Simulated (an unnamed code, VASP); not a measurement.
**Si5GeC6: VASP beside the unnamed code**

File INCAR:

```
SYSTEM = Si5GeC6
ALGO = Normal
EDIFF = 1E-7
EDIFFG = -0.01
ENCUT = 600
GGA = PE
IBRION = 2
ISIF = 3
ISMEAR = 0
LASPH = .TRUE.
LCHARG = .FALSE.
LREAL = .FALSE.
LWAVE = .FALSE.
NELM = 60
NSW = 100
PREC = Accurate
SIGMA = 0.02
```

The input KPOINTS:

```
k-points
0
G
  12 12 2
  0 0 0
```

The input POSCAR:

```
Si5GeC6
1.0
    3.1189135581      0.0000000000      0.0000000000
   -1.5594567790      2.7010583735      0.0000000000
    0.0000000000      0.0000000000     15.3712391686
Si Ge C
5 1 6
Direct
    0.3333333333      0.6666666667      0.0052923647
    0.3333333333      0.6666666667      0.3350850951
    0.3333333333      0.6666666667      0.6645865206
    0.6666666667      0.3333333333      0.1702110810
    0.6666666667      0.3333333333      0.4999307831
    0.6666666667      0.3333333333      0.8344502070
    0.3333333333      0.6666666667      0.1295309878
    0.3333333333      0.6666666667      0.4592341691
    0.3333333333      0.6666666667      0.7878888864
    0.6666666667      0.3333333333      0.2944128022
    0.6666666667      0.3333333333      0.6240986656
    0.6666666667      0.3333333333      0.9652784174
```

Input for the unnamed code:

```yaml
crystal:
  lattice:
    - [3.1189135581, 0.0, 0.0]
    - [-1.559456779, 2.7010583735, 0.0]
    - [0.0, 0.0, 15.3712391686]
  atoms:
    - { symbol: Si, position: [0.3333333333, 0.6666666667, 0.0052923647] }
    - { symbol: Si, position: [0.3333333333, 0.6666666667, 0.3350850951] }
    - { symbol: Si, position: [0.3333333333, 0.6666666667, 0.6645865206] }
    - { symbol: Si, position: [0.6666666667, 0.3333333333, 0.170211081] }
    - { symbol: Si, position: [0.6666666667, 0.3333333333, 0.4999307831] }
    - { symbol: Ge, position: [0.6666666667, 0.3333333333, 0.834450207] }
    - { symbol: C, position: [0.3333333333, 0.6666666667, 0.1295309878] }
    - { symbol: C, position: [0.3333333333, 0.6666666667, 0.4592341691] }
    - { symbol: C, position: [0.3333333333, 0.6666666667, 0.7878888864] }
    - { symbol: C, position: [0.6666666667, 0.3333333333, 0.2944128022] }
    - { symbol: C, position: [0.6666666667, 0.3333333333, 0.6240986656] }
    - { symbol: C, position: [0.6666666667, 0.3333333333, 0.9652784174] }
basis:
  ecutwfc: 420
kpoints:
  mp_grid: { grid: [12, 12, 2] }
hamiltonian:
  xc: pbe
scf:
  occupations: { method: gaussian, width: 0.02 }
output:
  forces: true
  stress: true
  eigenvalues: true
  write_density: true
  write_potential: true
  elf: true
  volumetric_format: npy
relax:
  adjacent_minimum: "off"
  f_tol: 0.01
  max_steps: 80
  cell: { stress_tol: 0.05 }
```

Alike in both runs: task relaxation of cell and atoms; functional PBE; k mesh 12 × 12 × 2; occupations gaussian, width 0.02 eV; no spin polarisation.

```csv
,VASP,unnamed code
version,VASP 6.6.1,unnamed code
potentials or method,"VASP PAW PBE potentials, release 64 (Si, Ge_d, C), cutoff 600 eV","scalar-relativistic, plane waves, PAW"
valence electrons in the cell,58,58
```

VASP gave:

```
gap on the k mesh at the Fermi level, each at its own relaxed structure (eV) : 2.16
relaxed volume (Å³/atom)                                                     : 10.77
relaxed cell length with the largest relative difference (Å)                 : 3.117
```

**Question.** What did the unnamed code give for the same quantities?

**Answer.** gap on the k mesh at the Fermi level, each at its own relaxed structure (eV): 2.16; relaxed volume (Å³/atom): 10.78; relaxed cell length with the largest relative difference (Å): 3.118.

How long it took:

- unnamed code: 157 s of wall time on 1 thread of an AMD EPYC (Zen 3), started by `dft run input.yaml --threads 1 --pin off --max-ram 2560MiB --backend cpu --events-out ev --progress --plain --runs-dir out`.

Each run was timed once on a host shared with other jobs, which can slow it. The unnamed code's time covers its whole relaxation, of 4 steps. The unnamed code was a development build.
